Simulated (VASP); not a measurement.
# Na (Im-3m) in VASP: a series of runs, part 2 of 3

VASP 6.6.1. The steps go on from the part before.

**4. Single point, LDA**

This run uses another cell than the first one, of 33.25 Å³/atom.

Input file INCAR:

```
SYSTEM = Na
ALGO     = Normal         ! electronic algorithm
EDIFF    = 1E-6           ! SCF threshold, eV
ENCUT    = 500            ! plane-wave cutoff, eV
GGA_COMPAT= .FALSE.      
ISIF     = 2              ! what is computed and relaxed
ISMEAR   = 0              ! smearing method
LASPH    = .TRUE.         ! aspherical terms in the spheres
LCHARG   = .FALSE.        ! write CHGCAR
LREAL    = .FALSE.        ! projectors in reciprocal space
LWAVE    = .FALSE.        ! write WAVECAR
NBANDS   = 10             ! bands
NELM     = 120            ! most SCF steps
PREC     = Accurate       ! precision mode
SIGMA    = 0.1            ! smearing width, eV
```

Input file KPOINTS:

```
k-points
0
G
  22 22 22
  0 0 0
```

Input file POSCAR:

```
Na
1.0
   -2.0256937445      2.0256937445      2.0256937445
    2.0256937445     -2.0256937445      2.0256937445
    2.0256937445      2.0256937445     -2.0256937445
Na
1
Direct
    0.0000000000      0.0000000000      0.0000000000
```

On the command line:

```sh
> cat potpaw_LDA.64/Na_pv/POTCAR > POTCAR
> mpirun -np 1 vasp_std > vasp.out
```

It used 51 s of CPU time on 1 thread of Intel(R) Xeon(R) Processor (Emerald Rapids) (shared host).

It converged, with:

* Free energy: -1.4558 eV
* Pressure: 0.0 GPa
* Band gap on the k mesh: zero (an odd number of electrons rules out a gap without spin polarisation)

Levels at points of the mesh, in eV from the Fermi level:
| k point | band 1 | band 2 | band 3 | band 4 | band 5 | band 6 |
| --- | --- | --- | --- | --- | --- | --- |
| (0.00, 0.00, 0.00) | -24.87 | -24.87 | -24.87 | -3.52 | 12.35 | 12.35 |
| (0.50, 0.00, 0.00) | -24.92 | -24.88 | -24.87 | 0.80 | 1.30 | 8.65 |
| (0.50, 0.50, 0.50) | -24.90 | -24.90 | -24.90 | 4.75 | 4.75 | 5.23 |

**5. Relaxation of cell and atoms, LDA, target pressure 120 GPa, at which the enthalpy is minimised**

Input file INCAR:

```
SYSTEM = Na
  PREC = Accurate
  ENCUT = 500
  EDIFF = 1E-7
  ISMEAR = 0
  SIGMA = 0.1
  LREAL = .FALSE.
  LASPH = .TRUE.
  NELM = 120
  ALGO = Normal
  ISIF = 3
  LWAVE = .FALSE.
  LCHARG = .FALSE.
  IBRION = 2
  NSW = 70
  EDIFFG = -0.004
  PSTRESS = 1200.0
  GGA_COMPAT = .FALSE.
  NELMIN = 4
```

Input file KPOINTS:

```
regular mesh
0
G
  22 22 22
  0 0 0
```

Input file POSCAR:

```
Na
1.0
   -1.2671306111      1.2671306111      1.2671306111
    1.2671306111     -1.2671306111      1.2671306111
    1.2671306111      1.2671306111     -1.2671306111
Na
1
Direct
    0.0000000000      0.0000000000      0.0000000000
```

On the command line:

```sh
> cat potpaw_LDA.64/Na_pv/POTCAR > POTCAR
> mpirun -np 1 vasp_std > vasp.out
```

It took 57 s on 1 thread of Intel Xeon 8481C, shared host; peak memory 0.12 GiB.

Results (log left out):

```yaml
Free_energy: 1.6775 eV
Relaxed_volume: 9.78 Å³/atom
Relaxed_cell: a = 2.333 Å, b = 2.333 Å, c = 2.333 Å, α = 109.47°, β = 109.47°, γ = 109.47°
Space_group_after_relaxing_to_0.1_Å: Im-3m (No. 229)
Energy_change_on_relaxing_the_run_minimises_the_enthalpy: -1599.6 meV/atom
Ionic_steps: 18
Pressure_after_relaxing: 120.0 GPa
Band_gap_on_the_k_mesh: zero (an odd number of electrons rules out a gap without spin polarisation)
```

The path:
| step | energy change (eV) | largest force (eV/Å) | pressure (GPa) | volume (Å³) |
| --- | --- | --- | --- | --- |
| 1 | 0.0000 | 0.0000 | 201.28 | 8.14 |
| 2 | -3.5041 | 0.0000 | 41.03 | 14.03 |
| 3 | -1.7617 | 0.0000 | 112.44 | 10.00 |
| 4 | -1.6148 | 0.0000 | 119.31 | 9.80 |
| 5 | -1.5884 | 0.0000 | 120.65 | 9.76 |
| 6 | -1.5888 | 0.0000 | 120.53 | 9.76 |
| 7 | -1.5898 | 0.0000 | 120.47 | 9.77 |
| 8 | -1.5898 | 0.0000 | 120.48 | 9.77 |
| 9 | -1.5898 | 0.0000 | 120.48 | 9.77 |
| 10 | -1.5899 | 0.0000 | 120.48 | 9.77 |
| 11 | -1.5900 | 0.0000 | 120.47 | 9.77 |
| 12 | -1.5902 | 0.0000 | 120.46 | 9.77 |
| 13 | -1.5905 | 0.0000 | 120.45 | 9.77 |
| 14 | -1.5912 | 0.0000 | 120.41 | 9.77 |
| 15 | -1.5927 | 0.0000 | 120.34 | 9.77 |
| 16 | -1.5955 | 0.0000 | 120.19 | 9.77 |
| 17 | -1.6013 | 0.0000 | 119.92 | 9.78 |
| 18 | -1.5996 | 0.0000 | 120.03 | 9.78 |

Final structure:
```
Na
1.0
    -1.34714    1.34714    1.34714
     1.34714   -1.34714    1.34714
     1.34714    1.34714   -1.34714
Na
1
Cartesian
  0.0000 0.0000 0.0000
```

Levels at points of the mesh, in eV from the Fermi level:
```
           k point  band 1  band 2  band 3  band 4  band 5  band 6
(0.00, 0.00, 0.00)  -26.48  -26.48  -26.48   -7.48   22.03   22.03
(0.50, 0.00, 0.00)  -28.21  -26.91  -26.51    1.70    2.03   13.76
(0.50, 0.50, 0.50)  -27.50  -27.50  -27.50    5.04    5.04   12.12
```

Caveat: the cell is relaxed towards a set pressure, so the run minimises the enthalpy, not the energy; the volume moved by over 15 % at a fixed basis, so the end points are rough.

**6. Relaxation of cell and atoms, LDA, target pressure 200 GPa, at which the enthalpy is minimised**

Input file INCAR:

```
SYSTEM = Na
PREC = Accurate ; ENCUT = 500
EDIFF = 1E-7 ; ISMEAR = 0
SIGMA = 0.1 ; LREAL = .FALSE.
LASPH = .TRUE. ; NELM = 120
ALGO = Normal ; ISIF = 3
LWAVE = .FALSE. ; LCHARG = .FALSE.
IBRION = 2 ; NSW = 100
EDIFFG = -0.002 ; PSTRESS = 2000.0
GGA_COMPAT = .FALSE. ; NELMIN = 4
```

KPOINTS is that of step 5.

POSCAR is that of step 5.

Potentials or basis: VASP PAW LDA potentials, release 64 (Na_pv).

On the command line:

```sh
> cat potpaw_LDA.64/Na_pv/POTCAR > POTCAR
> mpirun -np 1 vasp_std > vasp.out
```

OUTCAR:

```text
SYSTEM = Na
   PREC = Accurate
   ENCUT = 500
   EDIFF = 1E-7
   ISMEAR = 0
   LREAL = .FALSE.
   LASPH = .TRUE.
   NELM = 120
   ISIF = 3
   IBRION = 2
   NSW = 100
   EDIFFG = -0.002
   PSTRESS = 2000.0
   NELMIN = 4

 ion  position               nearest neighbor table
   1  0.000  0.000  0.000-

  LATTYP: Found a body centered cubic cell.
 ALAT       =     2.5342612222

  Lattice vectors:

 A1 = (  -1.2671306111,   1.2671306111,   1.2671306111)
 A2 = (   1.2671306111,  -1.2671306111,   1.2671306111)
 A3 = (   1.2671306111,   1.2671306111,  -1.2671306111)

Analysis of symmetry for initial positions (statically):
=====================================================================
 Subroutine PRICEL returns:
 Original cell was already a primitive cell.

 Routine SETGRP: Setting up the symmetry group for a
 body centered cubic supercell.

 Subroutine GETGRP returns: Found 48 space group operations
 (whereof 48 operations were pure point group operations)
 out of a pool of 48 trial point group operations.

The static configuration has the point symmetry O_h .

Analysis of symmetry for dynamics (positions and initial velocities):
=====================================================================
 Subroutine PRICEL returns:
 Original cell was already a primitive cell.

 Routine SETGRP: Setting up the symmetry group for a
 body centered cubic supercell.

 Subroutine GETGRP returns: Found 48 space group operations
 (whereof 48 operations were pure point group operations)
 out of a pool of 48 trial point group operations.

The dynamic configuration has the point symmetry O_h .

 Subroutine INISYM returns: Found 48 space group operations
 (whereof 48 operations are pure point group operations),
 and found     1 'primitive' translations

----------------------------------------------------------------------------------------

                                     Primitive cell

  volume of cell :       8.1381

  direct lattice vectors                    reciprocal lattice vectors
    -1.267130611  1.267130611  1.267130611     0.000000000  0.394592314  0.394592314
     1.267130611 -1.267130611  1.267130611     0.394592314  0.000000000  0.394592314
     1.267130611  1.267130611 -1.267130611     0.394592314  0.394592314  0.000000000

  length of vectors
     2.194734598  2.194734598  2.194734598     0.558037802  0.558037802  0.558037802

  position of ions in fractional coordinates (direct lattice)
     0.000000000  0.000000000  0.000000000

  ion indices of the primitive-cell ions
   primitive index   ion index
                 1           1

----------------------------------------------------------------------------------------

 KPOINTS: regular mesh

Automatic generation of k-mesh.
 Grid dimensions read from file:
 generate k-points for:   22   22   22

 Generating k-lattice:

  Cartesian coordinates                     Fractional coordinates (reciprocal lattice)
     0.000000000  0.017936014  0.017936014     0.045454545  0.000000000  0.000000000
     0.017936014  0.000000000  0.017936014     0.000000000  0.045454545  0.000000000
     0.017936014  0.017936014  0.000000000     0.000000000  0.000000000  0.045454545

[... 39 lines left out ...]
   number of dos      NEDOS =    301   number of ions     NIONS =      1
   total plane-waves  NPLWV =   4096
   dimension x,y,z NGX =    16 NGY =   16 NGZ =   16
   dimension x,y,z NGXF=    32 NGYF=   32 NGZF=   32
   ions per type =               1
   NGX,Y,Z   is equivalent  to a cutoff of  12.12, 12.12, 12.12 a.u.
   NGXF,Y,Z  is equivalent  to a cutoff of  24.24, 24.24, 24.24 a.u.
 SYSTEM =  Na
   PREC   = accura    normal or accurate (medium, high low for compatibility)
   ISTART =      0    job   : 0-new  1-cont  2-samecut
   ICHARG =      2    charge: 1-file 2-atom 10-const
   ISPIN  =      1    spin polarized calculation?
   LNONCOLLINEAR =      F non collinear calculations
   LSORBIT =      F    spin-orbit coupling
   LASPH  =      T    aspherical Exc in radial PAW
   ENCUT  =  500.0 eV  36.75 Ry    6.06 a.u.   4.00  4.00  4.00*2*pi/ulx,y,z
   NELM   =    120;   NELMIN=  4; NELMDL= -5     # of ELM steps
   EDIFF  = 0.1E-06   stopping-criterion for ELM
   LREAL  =      F    real-space projection
   EDIFFG = -.2E-02   stopping-criterion for IOM
   NSW    =    100    number of steps for IOM
   IBRION =      2    ionic relax: 0-MD 1-quasi-New 2-CG
   NFREE  =      1    steps in history (QN), initial steepest desc. (CG)
   ISIF   =      3    stress and relaxation
   ISYM   =      2    0-nonsym 1-usesym 2-fastsym
   POTIM  = 0.5000    time-step for ionic-motion
   TEBEG  =    0.0;   TEEND  =   0.0 temperature during run
   PSTRESS= 2000.0 pullay stress
   NELECT =       7.0000    total number of electrons
   NUPDOWN=      -1.0000    fix difference up-down
   EMIN   =  10.00;   EMAX   =-10.00  energy-range for DOS
   EFERMI =   0.00;   METHOD = LEGACY
   ISMEAR =     0;   SIGMA  =   0.10  broadening in eV -4-tet -1-fermi 0-gaus
   EFERMI_NEDOS =   21; number of points for ismear=-14 and -15
   IALGO  =     38    algorithm
   IMIX   =      4    mixing-type and parameters
     AMIX     =   0.40;   BMIX     =  1.00
     AMIX_MAG =   1.60;   BMIX_MAG =  1.00
  volume/ion in A,a.u.               =       8.14        54.92
  Fermi-wavevector in a.u.,A,eV,Ry     =   1.556919  2.942151 32.980495  2.423998
  Thomas-Fermi vector in A             =   2.660645
   LORBIT       =      0    0 simple, 1 ext, 2 COOP (PROOUT), +10 PAW based schemes
   GGA     = CA    functional components
   LHFCALC =     F    Hartree Fock is set to
   AEXX    =    0.0000 exact exchange contribution
   IVDW    =     0    specifies the selected vdW correction
   LEPSILON=     F    determine dielectric tensor
   LRPA    =     F    only Hartree local field effects (RPA)
 conjugate gradient relaxation of ions
 non-spin polarized calculation
 Gauss-broadening in eV      SIGMA  =   0.10
  energy-cutoff  :      500.00
  volume of cell :        8.14
 maximum number of plane-waves:       236
   NGX =  7   NGY =  7   NGZ =  7

--------------------------------------- Ionic step        1  -------------------------------------------

 number of electron       6.9999991 magnetization

 Free energy of the ion-electron system (eV)
  ---------------------------------------------------
  ext. energy  EPLUGINS =         0.00000000
  ---------------------------------------------------
  free energy    TOTEN  =         3.27714930 eV

  energy without entropy =        3.27820007  energy(sigma->0) =        3.27767469

------------------------ aborting loop because EDIFF is reached ----------------------------------------

  FORCE on cell =-STRESS in cart. coord.  units (eV):
  Direction    XX          YY          ZZ          XY          YZ          ZX
  --------------------------------------------------------------------------------------
  -------------------------------------------------------------------------------------
  Total       10.2239656     10.2239656     10.2239656     -0.0000000     -0.0000000      0.0000000
  in kB     2012.8240903   2012.8240903   2012.8240903     -0.0000000     -0.0000000      0.0000000
  external PRESSURE =      12.8240903 kB  Pullay stress =    2000.0000000 kB
[... 61 lines left out ...]
--------------------------------------- Ionic step        3  -------------------------------------------

 number of electron       6.9999992 magnetization

 Free energy of the ion-electron system (eV)
  ---------------------------------------------------
  ext. energy  EPLUGINS =         0.00000000
  ---------------------------------------------------
  free energy    TOTEN  =         3.25330477 eV

  energy without entropy =        3.25435599  energy(sigma->0) =        3.25383038

 E-fermi :  11.6743     XC(G=0): -12.9955

 val. band max:       11.6153934304   @ k =  -0.3636   0.4545   0.0909
 cond. band min:      11.6996454895   @ k =  -0.4091   0.4545   0.0455
 fundamental gap:      0.0842520591
 Fermi energy:        11.6742767421

 k-point     1 :       0.0000    0.0000    0.0000
  band No.  band energies     occupation
      1     -15.7584      2.00000
      2     -15.7584      2.00000
      3     -15.7584      2.00000
      4       3.4950      2.00000
      5      35.2034      0.00000
      6      35.2034      0.00000
      7      35.2034      0.00000
[... 221 lines left out ...]
 k-point    24 :       0.1364    0.0909   -0.0000
  band No.  band energies     occupation
      1     -16.7132      2.00000
      2     -15.9527      2.00000
      3     -15.8291      2.00000
      4       5.6293      2.00000
      5      26.3862      0.00000
      6      28.6423      0.00000
      7      35.3163      0.00000

 [... further k-points ...]

------------------------ aborting loop because EDIFF is reached ----------------------------------------

  FORCE on cell =-STRESS in cart. coord.  units (eV):
  Direction    XX          YY          ZZ          XY          YZ          ZX
  --------------------------------------------------------------------------------------
  -------------------------------------------------------------------------------------
  Total       10.1826093     10.1826093     10.1826093     -0.0000000      0.0000000      0.0000000
  in kB     2000.0028936   2000.0028936   2000.0028936     -0.0000000      0.0000000      0.0000000
  external PRESSURE =       0.0028936 kB  Pullay stress =    2000.0000000 kB
[... 20 lines left out ...]
  energy  without entropy=        3.2543559860  energy(sigma->0) =        3.25383038

  enthalpy is  TOTEN    =        13.4358993883 eV   P V=       10.1825946151

 reached required accuracy - stopping structural energy minimisation
```

OSZICAR:

```text
N       E                     dE             d eps       ncg     rms          rms(c)
DAV:   1     0.159964106136E+02    0.15996E+02   -0.45659E+03  4627   0.131E+03
DAV:   2     0.323859631614E+01   -0.12758E+02   -0.12736E+02  6090   0.124E+02
DAV:   3     0.319360142011E+01   -0.44995E-01   -0.44994E-01  5313   0.971E+00
[... 20 lines left out ...]
DAV:   2     0.325277736886E+01    0.13240E-02   -0.13368E-03  5222   0.925E-01    0.144E-01
DAV:   3     0.325327485003E+01    0.49748E-03   -0.61151E-04  6013   0.612E-01    0.142E-02
DAV:   4     0.325330437809E+01    0.29528E-04   -0.28874E-05  5754   0.135E-01    0.144E-03
DAV:   5     0.325330468486E+01    0.30677E-06   -0.26280E-07  5740   0.112E-02    0.730E-04
DAV:   6     0.325330477323E+01    0.88371E-07   -0.92233E-08  2877   0.765E-03
   3 F= 0.13435899E+02 E0= 0.13436425E+02  d E =-.766317E-04
```

CONTCAR:

```text
Na
   1.00000000000000
    -1.2681180470401054    1.2681180470401054    1.2681180470401052
     1.2681180470401054   -1.2681180470401054    1.2681180470401052
     1.2681180470401054    1.2681180470401054   -1.2681180470401052
  Na
     1
Direct
     0.0000000000000000    0.0000000000000000    0.0000000000000000

  0.00000000E+00  0.00000000E+00  0.00000000E+00
```

Wall time 13 s (1 thread of Intel Xeon 8481C, shared host); peak memory 0.12 GiB.

What came out:

```yaml
Free_energy: 3.2533 eV
Relaxed_volume: 8.16 Å³/atom
Relaxed_cell: a = 2.196 Å, b = 2.196 Å, c = 2.196 Å, α = 109.47°, β = 109.47°, γ = 109.47°
Space_group_after_relaxing_to_0.1_Å: Im-3m (No. 229)
Energy_change_on_relaxing_the_run_minimises_the_enthalpy: -23.8 meV/atom
Ionic_steps: 3
Pressure_after_relaxing: 200.0 GPa
Band_gap_on_the_k_mesh: zero (an odd number of electrons rules out a gap without spin polarisation)
```

The path:
```
step  energy change (eV)  largest force (eV/Å)  pressure (GPa)  volume (Å³)
   1              0.0000                0.0000          201.28         8.14
   2             -0.0954                0.0000          196.11         8.22
   3             -0.0238                0.0000          200.00         8.16
```

Final structure:
```yaml
crystal:
  lattice:
    - [-1.26812, 1.26812, 1.26812]
    - [1.26812, -1.26812, 1.26812]
    - [1.26812, 1.26812, -1.26812]
  atoms:
    - { symbol: Na, position: [0.00000, 0.00000, 0.00000] }
```

Levels at points of the mesh, in eV from the Fermi level:
```tsv
k point	band 1	band 2	band 3	band 4	band 5	band 6	band 7
(0.00, 0.00, 0.00)	-27.43	-27.43	-27.43	-8.18	23.53	23.53	23.53
(0.50, 0.00, 0.00)	-30.02	-28.07	-27.49	1.78	2.00	14.18	21.28
(0.50, 0.50, 0.50)	-28.93	-28.93	-28.93	4.37	4.37	13.62	13.62
```

Caveat: the cell is relaxed towards a set pressure, so the run minimises the enthalpy, not the energy.

(Part 2 of 3 ends here.)

The gap in the log of VASP goes by the Fermi energy; the results here count the filled bands.